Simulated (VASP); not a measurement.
# Ba (Im-3m) in VASP: notebook

Ba is run at these levels: r2SCAN; tasks: single point.

Program: VASP 6.6.1. These are calculated values, not measurements. Logs are shortened: lines on timing, memory, paths and dates and some standing lists are left out, and cuts for length are marked.

## 1. The cell of the first run

Symmetry: Im-3m, No. 229, cubic system. Conventional cell: a = 5.020 Å, b = 5.020 Å, c = 5.020 Å, α = 90.00°, β = 90.00°, γ = 90.00°. Within 5.7 Å of Ba (site symmetry m-3m) lie 14 Ba at 4.35 to 5.02 Å.

## 2. Single point, r2SCAN

File POSCAR:

```
Ba
1.0
   -2.5100000000      2.5100000000      2.5100000000
    2.5100000000     -2.5100000000      2.5100000000
    2.5100000000      2.5100000000     -2.5100000000
Ba
1
Direct
    0.0000000000      0.0000000000      0.0000000000
```

File INCAR.step1:

```
SYSTEM = Ba
PREC     = Accurate       ! precision mode
ENCUT    = 520            ! plane-wave cutoff, eV
ISMEAR   = 0              ! smearing method
SIGMA    = 0.05           ! smearing width, eV
LREAL    = .FALSE.        ! projectors in reciprocal space
LASPH    = .TRUE.         ! aspherical terms in the spheres
NELM     = 100            ! most SCF steps
NBANDS   = 11             ! bands
GGA      = PE             ! functional
ALGO     = Normal         ! electronic algorithm
EDIFF    = 1E-4           ! SCF threshold, eV
LWAVE    = .TRUE.         ! write WAVECAR
LCHARG   = .FALSE.        ! write CHGCAR
```

File INCAR.step2:

```
SYSTEM = Ba
PREC     = Accurate       ! precision mode
ENCUT    = 520            ! plane-wave cutoff, eV
EDIFF    = 1E-6           ! SCF threshold, eV
ISMEAR   = 0              ! smearing method
SIGMA    = 0.05           ! smearing width, eV
LREAL    = .FALSE.        ! projectors in reciprocal space
LASPH    = .TRUE.         ! aspherical terms in the spheres
NELM     = 100            ! most SCF steps
ALGO     = Normal         ! electronic algorithm
ISIF     = 2              ! what is computed and relaxed
LWAVE    = .FALSE.        ! write WAVECAR
LCHARG   = .FALSE.        ! write CHGCAR
METAGGA  = R2SCAN         ! meta-GGA
LMIXTAU  = .TRUE.       
NBANDS   = 11             ! bands
ISTART   = 1
```

File KPOINTS:

```
regular mesh
0
G
  12 12 12
  0 0 0
```

Potentials or basis: VASP PAW PBE potentials, release 64 (Ba_sv).

Run with:

```
cat potpaw_PBE.64/Ba_sv/POTCAR > POTCAR
cp INCAR.step1 INCAR
mpirun -np 1 vasp_std > vasp.out
cp INCAR.step2 INCAR
mpirun -np 1 vasp_std > vasp.out
```

OUTCAR:

```text
SYSTEM = Ba
   PREC = Accurate
   ENCUT = 520
   EDIFF = 1E-6
   ISMEAR = 0
   LREAL = .FALSE.
   LASPH = .TRUE.
   NELM = 100
   ISIF = 2
   METAGGA = R2SCAN
   ISTART = 1

 ion  position               nearest neighbor table
   1  0.000  0.000  0.000-

  LATTYP: Found a body centered cubic cell.
 ALAT       =     5.0200000000

  Lattice vectors:

 A1 = (  -2.5100000000,   2.5100000000,   2.5100000000)
 A2 = (   2.5100000000,  -2.5100000000,   2.5100000000)
 A3 = (   2.5100000000,   2.5100000000,  -2.5100000000)

Analysis of symmetry for initial positions (statically):
=====================================================================
 Subroutine PRICEL returns:
 Original cell was already a primitive cell.

 Routine SETGRP: Setting up the symmetry group for a
 body centered cubic supercell.

 Subroutine GETGRP returns: Found 48 space group operations
 (whereof 48 operations were pure point group operations)
 out of a pool of 48 trial point group operations.

The static configuration has the point symmetry O_h .

Analysis of symmetry for dynamics (positions and initial velocities):
=====================================================================
 Subroutine PRICEL returns:
 Original cell was already a primitive cell.

 Routine SETGRP: Setting up the symmetry group for a
 body centered cubic supercell.

 Subroutine GETGRP returns: Found 48 space group operations
 (whereof 48 operations were pure point group operations)
 out of a pool of 48 trial point group operations.

The dynamic configuration has the point symmetry O_h .

 Subroutine INISYM returns: Found 48 space group operations
 (whereof 48 operations are pure point group operations),
 and found     1 'primitive' translations

----------------------------------------------------------------------------------------

                                     Primitive cell

  volume of cell :      63.2530

  direct lattice vectors                    reciprocal lattice vectors
    -2.510000000  2.510000000  2.510000000     0.000000000  0.199203187  0.199203187
     2.510000000 -2.510000000  2.510000000     0.199203187  0.000000000  0.199203187
     2.510000000  2.510000000 -2.510000000     0.199203187  0.199203187  0.000000000

  length of vectors
     4.347447527  4.347447527  4.347447527     0.281715849  0.281715849  0.281715849

  position of ions in fractional coordinates (direct lattice)
     0.000000000  0.000000000  0.000000000

  ion indices of the primitive-cell ions
   primitive index   ion index
                 1           1

----------------------------------------------------------------------------------------

 KPOINTS: regular mesh

Automatic generation of k-mesh.
 Grid dimensions read from file:
 generate k-points for:   12   12   12

 Generating k-lattice:

  Cartesian coordinates                     Fractional coordinates (reciprocal lattice)
     0.000000000  0.016600266  0.016600266     0.083333333  0.000000000  0.000000000
     0.016600266  0.000000000  0.016600266     0.000000000  0.083333333  0.000000000
     0.016600266  0.016600266  0.000000000     0.000000000  0.000000000  0.083333333

  Length of vectors
     0.023476321  0.023476321  0.023476321

  Shift w.r.t. Gamma in fractional coordinates (k-lattice)
     0.000000000  0.000000000  0.000000000

 Subroutine IBZKPT returns following result:
 ===========================================

 Found     72 irreducible k-points:

 Following reciprocal coordinates:
            Coordinates               Weight
  0.000000  0.000000  0.000000      1.000000
  0.083333  0.000000  0.000000     12.000000
  0.166667  0.000000  0.000000     12.000000
  0.250000  0.000000  0.000000     12.000000
  0.333333  0.000000  0.000000     12.000000
  0.416667  0.000000  0.000000     12.000000
[... 16 lines left out ...]
  0.333333  0.083333  0.083333     24.000000
  0.416667  0.083333  0.083333     12.000000
 [... further k-points ...]
   k-points           NKPTS =     72   k-points in BZ     NKDIM =     72   number of bands    NBANDS=     11
   number of dos      NEDOS =    301   number of ions     NIONS =      1
   total plane-waves  NPLWV =  32768
   dimension x,y,z NGX =    32 NGY =   32 NGZ =   32
   dimension x,y,z NGXF=    64 NGYF=   64 NGZF=   64
   ions per type =               1
   NGX,Y,Z   is equivalent  to a cutoff of  12.24, 12.24, 12.24 a.u.
   NGXF,Y,Z  is equivalent  to a cutoff of  24.47, 24.47, 24.47 a.u.
 SYSTEM =  Ba
   PREC   = accura    normal or accurate (medium, high low for compatibility)
   ISTART =      1    job   : 0-new  1-cont  2-samecut
   ICHARG =      0    charge: 1-file 2-atom 10-const
   ISPIN  =      1    spin polarized calculation?
   LNONCOLLINEAR =      F non collinear calculations
   LSORBIT =      F    spin-orbit coupling
   LASPH  =      T    aspherical Exc in radial PAW
   ENCUT  =  520.0 eV  38.22 Ry    6.18 a.u.   8.08  8.08  8.08*2*pi/ulx,y,z
   NELM   =    100;   NELMIN=  2; NELMDL=  0     # of ELM steps
   EDIFF  = 0.1E-05   stopping-criterion for ELM
   LREAL  =      F    real-space projection
   EDIFFG = 0.1E-04   stopping-criterion for IOM
   NSW    =      0    number of steps for IOM
   IBRION =     -1    ionic relax: 0-MD 1-quasi-New 2-CG
   NFREE  =      0    steps in history (QN), initial steepest desc. (CG)
   ISIF   =      2    stress and relaxation
   ISYM   =      2    0-nonsym 1-usesym 2-fastsym
   POTIM  = 0.5000    time-step for ionic-motion
   TEBEG  =    0.0;   TEEND  =   0.0 temperature during run
   PSTRESS=    0.0 pullay stress
   NELECT =      10.0000    total number of electrons
   NUPDOWN=      -1.0000    fix difference up-down
   EMIN   =  10.00;   EMAX   =-10.00  energy-range for DOS
   EFERMI =   0.00;   METHOD = LEGACY
   ISMEAR =     0;   SIGMA  =   0.05  broadening in eV -4-tet -1-fermi 0-gaus
   EFERMI_NEDOS =   21; number of points for ismear=-14 and -15
   IALGO  =     38    algorithm
   IMIX   =      4    mixing-type and parameters
     AMIX     =   0.40;   BMIX     =  1.00
     AMIX_MAG =   1.60;   BMIX_MAG =  1.00
  volume/ion in A,a.u.               =      63.25       426.85
  Fermi-wavevector in a.u.,A,eV,Ry     =   0.885213  1.672810 10.661553  0.783602
  Thomas-Fermi vector in A             =   2.006216
   LORBIT       =      0    0 simple, 1 ext, 2 COOP (PROOUT), +10 PAW based schemes
   METAGGA = R2SCAN    functional components
   LHFCALC =     F    Hartree Fock is set to
   AEXX    =    0.0000 exact exchange contribution
   IVDW    =     0    specifies the selected vdW correction
   LEPSILON=     F    determine dielectric tensor
   LRPA    =     F    only Hartree local field effects (RPA)
 non-spin polarized calculation
 Gauss-broadening in eV      SIGMA  =   0.05
  energy-cutoff  :      520.00
  volume of cell :       63.25
 maximum number of plane-waves:      1724
   NGX = 17   NGY = 17   NGZ = 17

 number of electron      10.0000000 magnetization

 Free energy of the ion-electron system (eV)
  ---------------------------------------------------
  ext. energy  EPLUGINS =         0.00000000
  ---------------------------------------------------
  free energy    TOTEN  =       -26.43214944 eV

  energy without entropy =      -26.43073783  energy(sigma->0) =      -26.43144363

 E-fermi :   1.7030     XC(G=0):  -7.8162

 val. band max:        1.6886523111   @ k =   0.2500   0.2500   0.0833
 cond. band min:       1.7164861963   @ k =  -0.4167  -0.4167   0.1667
 fundamental gap:      0.0278338851
 Fermi energy:         1.7029834064

 k-point     1 :       0.0000    0.0000    0.0000
  band No.  band energies     occupation
      1     -28.2082      2.00000
      2     -12.7418      2.00000
      3     -12.7418      2.00000
      4     -12.7418      2.00000
      5      -1.1674      2.00000
      6       3.8471      0.00000
      7       3.8471      0.00000
      8       3.8471      0.00000
      9       5.1917      0.00000
     10       5.1917      0.00000
     11       8.9942      0.00000

 k-point     2 :       0.0833    0.0000    0.0000
  band No.  band energies     occupation
      1     -28.2051      2.00000
      2     -12.7756      2.00000
      3     -12.7518      2.00000
      4     -12.7421      2.00000
      5      -1.0313      2.00000
      6       3.7274      0.00000
      7       3.7734      0.00000
      8       3.9826      0.00000
      9       5.0046      0.00000
     10       5.1805      0.00000
     11       9.1538      0.00000

 k-point     3 :       0.1667    0.0000    0.0000
  band No.  band energies     occupation
      1     -28.1967      2.00000
      2     -12.8661      2.00000
      3     -12.7789      2.00000
      4     -12.7430      2.00000
      5      -0.6489      2.00000
      6       3.4408      0.00000
      7       3.4538      0.00000
      8       4.3820      0.00000
      9       4.8576      0.00000
     10       5.1796      0.00000
     11       9.4715      0.00000

 k-point     4 :       0.2500    0.0000    0.0000
  band No.  band energies     occupation
      1     -28.1852      2.00000
      2     -12.9856      2.00000
      3     -12.8155      2.00000
      4     -12.7444      2.00000
      5      -0.1036      2.00000
      6       3.0021      0.00000
      7       3.1153      0.00000
      8       4.9819      0.00000
      9       5.0228      0.00000
     10       5.2487      0.00000
     11       9.3393      0.00000
[... 239 lines left out ...]
 k-point    22 :       0.2500    0.0833    0.0833
  band No.  band energies     occupation
      1     -28.1715      2.00000
      2     -13.1031      2.00000
      3     -12.8566      2.00000
      4     -12.7737      2.00000
      5       0.6893      2.00000
      6       2.5747      0.00000
      7       2.6664      0.00000
      8       5.2728      0.00000
      9       5.5328      0.00000
     10       6.2809      0.00000
     11       8.9659      0.00000

 k-point    23 :       0.3333    0.0833    0.0833
  band No.  band energies     occupation
      1     -28.1640      2.00000
      2     -13.1602      2.00000
      3     -12.8956      2.00000
      4     -12.7767      2.00000
      5       1.0405      2.00000
      6       2.5259      0.00000
      7       2.6313      0.00000
      8       5.3789      0.00000
      9       5.7343      0.00000
     10       7.0546      0.00000
     11       8.3109      0.00000

 k-point    24 :       0.4167    0.0833    0.0833
  band No.  band energies     occupation
      1     -28.1612      2.00000
      2     -13.1804      2.00000
      3     -12.9103      2.00000
      4     -12.7777      2.00000
      5       1.1235      2.00000
      6       2.4787      0.00000
      7       2.7638      0.00000
      8       5.3736      0.00000
      9       5.8341      0.00000
     10       7.5209      0.00000
     11       7.9559      0.00000

 [... further k-points ...]

------------------------ aborting loop because EDIFF is reached ----------------------------------------

  FORCE on cell =-STRESS in cart. coord.  units (eV):
  Direction    XX          YY          ZZ          XY          YZ          ZX
  --------------------------------------------------------------------------------------
  -------------------------------------------------------------------------------------
  Total        0.1201755      0.1201755      0.1201755     -0.0000000      0.0000000      0.0000000
  in kB        3.0440057      3.0440057      3.0440057     -0.0000000      0.0000000      0.0000000
  external PRESSURE =       3.0440057 kB  Pullay stress =       0.0000000 kB

 VOLUME and BASIS-vectors are now :
 -----------------------------------------------------------------------------
  energy-cutoff  :      520.00
  volume of cell :       63.25
      direct lattice vectors                 reciprocal lattice vectors
    -2.510000000  2.510000000  2.510000000     0.000000000  0.199203187  0.199203187
     2.510000000 -2.510000000  2.510000000     0.199203187  0.000000000  0.199203187
     2.510000000  2.510000000 -2.510000000     0.199203187  0.199203187  0.000000000

 POSITION                                       TOTAL-FORCE (eV/Angst)
 -----------------------------------------------------------------------------------
      0.00000      0.00000      0.00000        -0.000000      0.000000     -0.000000
 -----------------------------------------------------------------------------------
    total drift:                                0.000000      0.000000      0.000000

  FREE ENERGIE OF THE ION-ELECTRON SYSTEM (eV)
  ---------------------------------------------------
  free  energy   TOTEN  =       -26.4321494384 eV

  energy  without entropy=      -26.4307378278  energy(sigma->0) =      -26.43144363
```

Wall time 87 s (1 thread of Intel Xeon 8481C, shared host); peak memory 0.21 GiB.

What came out:

```yaml
Free_energy: -26.4321 eV
Pressure: 0.3 GPa
Band_gap_on_the_k_mesh: zero (bands 5 and 6 overlap by 1.19 eV)
```

Caveat: the PAW data sets were made with another functional, which shifts forces and pressure a little; spin-orbit coupling is left out, which moves the levels of the heavy elements.

## 3. Single point, r2SCAN (63.36 Å³/atom)

File POSCAR:

```
Ba
1.0
   -2.5113646661      2.5113646661      2.5113646661
    2.5113646661     -2.5113646661      2.5113646661
    2.5113646661      2.5113646661     -2.5113646661
Ba
1
Direct
    0.0000000000      0.0000000000      0.0000000000
```

File INCAR.step1:

```
PREC = Accurate
ENCUT = 520
ISMEAR = 0
SIGMA = 0.05
LREAL = False
LASPH = True
NELM = 60
NBANDS = 11
GGA = PE
ALGO = Normal
EDIFF = 1E-4
LWAVE = True
LCHARG = False
```

File INCAR.step2:

```
PREC = Accurate
ENCUT = 520
EDIFF = 1E-7
ISMEAR = 0
SIGMA = 0.05
LREAL = False
LASPH = True
NELM = 60
ALGO = Normal
ISIF = 2
LWAVE = False
LCHARG = False
METAGGA = R2SCAN
LMIXTAU = True
NBANDS = 11
ISTART = 1
```

File KPOINTS:

```
regular mesh
0
Gamma
  12 12 12
```

Potentials or basis: VASP PAW PBE potentials, release 64 (Ba_sv).

Run with:

```
cat potpaw_PBE.64/Ba_sv/POTCAR > POTCAR
cp INCAR.step1 INCAR
mpirun -np 1 vasp_std > vasp.out
cp INCAR.step2 INCAR
mpirun -np 1 vasp_std > vasp.out
```

OUTCAR:

```text
PREC = Accurate
   ENCUT = 520
   EDIFF = 1E-7
   ISMEAR = 0
   LREAL = False
   LASPH = True
   NELM = 60
   ISIF = 2
   METAGGA = R2SCAN
   ISTART = 1

 ion  position               nearest neighbor table
   1  0.000  0.000  0.000-

  LATTYP: Found a body centered cubic cell.
 ALAT       =     5.0227293322

  Lattice vectors:

 A1 = (  -2.5113646661,   2.5113646661,   2.5113646661)
 A2 = (   2.5113646661,  -2.5113646661,   2.5113646661)
 A3 = (   2.5113646661,   2.5113646661,  -2.5113646661)

Analysis of symmetry for initial positions (statically):
=====================================================================
 Subroutine PRICEL returns:
 Original cell was already a primitive cell.

 Routine SETGRP: Setting up the symmetry group for a
 body centered cubic supercell.

 Subroutine GETGRP returns: Found 48 space group operations
 (whereof 48 operations were pure point group operations)
 out of a pool of 48 trial point group operations.

The static configuration has the point symmetry O_h .

Analysis of symmetry for dynamics (positions and initial velocities):
[... 162 lines left out ...]
 Fermi energy:         1.6971988160

 k-point     1 :       0.0000    0.0000    0.0000
  band No.  band energies     occupation
      1     -28.2164      2.00000
      2     -12.7510      2.00000
      3     -12.7510      2.00000
      4     -12.7510      2.00000
      5      -1.1722      2.00000
      6       3.8396      0.00000
      7       3.8396      0.00000
      8       3.8396      0.00000
      9       5.1825      0.00000
     10       5.1825      0.00000
     11       8.9838      0.00000
[... 309 lines left out ...]
 k-point    24 :       0.4167    0.0833    0.0833
  band No.  band energies     occupation
      1     -28.1698      2.00000
      2     -13.1873      2.00000
      3     -12.9186      2.00000
      4     -12.7867      2.00000
      5       1.1186      2.00000
      6       2.4732      0.00000
      7       2.7539      0.00000
      8       5.3632      0.00000
      9       5.8231      0.00000
     10       7.5065      0.00000
     11       7.9388      0.00000

 [... further k-points ...]

------------------------ aborting loop because EDIFF is reached ----------------------------------------

  FORCE on cell =-STRESS in cart. coord.  units (eV):
  Direction    XX          YY          ZZ          XY          YZ          ZX
  --------------------------------------------------------------------------------------
  -------------------------------------------------------------------------------------
  Total        0.1136236      0.1136236      0.1136236     -0.0000000     -0.0000000     -0.0000000
  in kB        2.8733586      2.8733586      2.8733586     -0.0000000     -0.0000000     -0.0000000
  external PRESSURE =       2.8733586 kB  Pullay stress =       0.0000000 kB

 VOLUME and BASIS-vectors are now :
 -----------------------------------------------------------------------------
  energy-cutoff  :      520.00
  volume of cell :       63.36
      direct lattice vectors                 reciprocal lattice vectors
    -2.511364666  2.511364666  2.511364666     0.000000000  0.199094941  0.199094941
     2.511364666 -2.511364666  2.511364666     0.199094941  0.000000000  0.199094941
     2.511364666  2.511364666 -2.511364666     0.199094941  0.199094941  0.000000000

 POSITION                                       TOTAL-FORCE (eV/Angst)
 -----------------------------------------------------------------------------------
      0.00000      0.00000      0.00000        -0.000000     -0.000000     -0.000000
 -----------------------------------------------------------------------------------
    total drift:                                0.000000      0.000000      0.000000

  FREE ENERGIE OF THE ION-ELECTRON SYSTEM (eV)
  ---------------------------------------------------
  free  energy   TOTEN  =       -26.4323409044 eV

  energy  without entropy=      -26.4309307375  energy(sigma->0) =      -26.43163582
```

OUTCAR.step1:

```text
PREC = Accurate
   ENCUT = 520
   ISMEAR = 0
   LREAL = False
   LASPH = True
   NELM = 60
[... 550 lines left out ...]

 POSITION                                       TOTAL-FORCE (eV/Angst)
 -----------------------------------------------------------------------------------
      0.00000      0.00000      0.00000         0.000000     -0.000000      0.000000
 -----------------------------------------------------------------------------------
    total drift:                                0.000000      0.000000     -0.000000

  FREE ENERGIE OF THE ION-ELECTRON SYSTEM (eV)
  ---------------------------------------------------
  free  energy   TOTEN  =        -1.9085052910 eV

  energy  without entropy=       -1.9068485092  energy(sigma->0) =       -1.90767690
```

Run time: 1.8 min. Hardware: 1 thread of Intel Xeon 8481C, shared host; peak memory 0.21 GiB.

Results:

```yaml
Free_energy: -26.4323 eV
Pressure: 0.3 GPa
Band_gap_on_the_k_mesh: zero (bands 5 and 6 overlap by 1.18 eV)
```

Caveat: the PAW data sets were made with another functional, which shifts forces and pressure a little; spin-orbit coupling is left out, which moves the levels of the heavy elements.

(Continued in part 2 of 2.)

The gap in the log of VASP goes by the Fermi energy; the results here count the filled bands.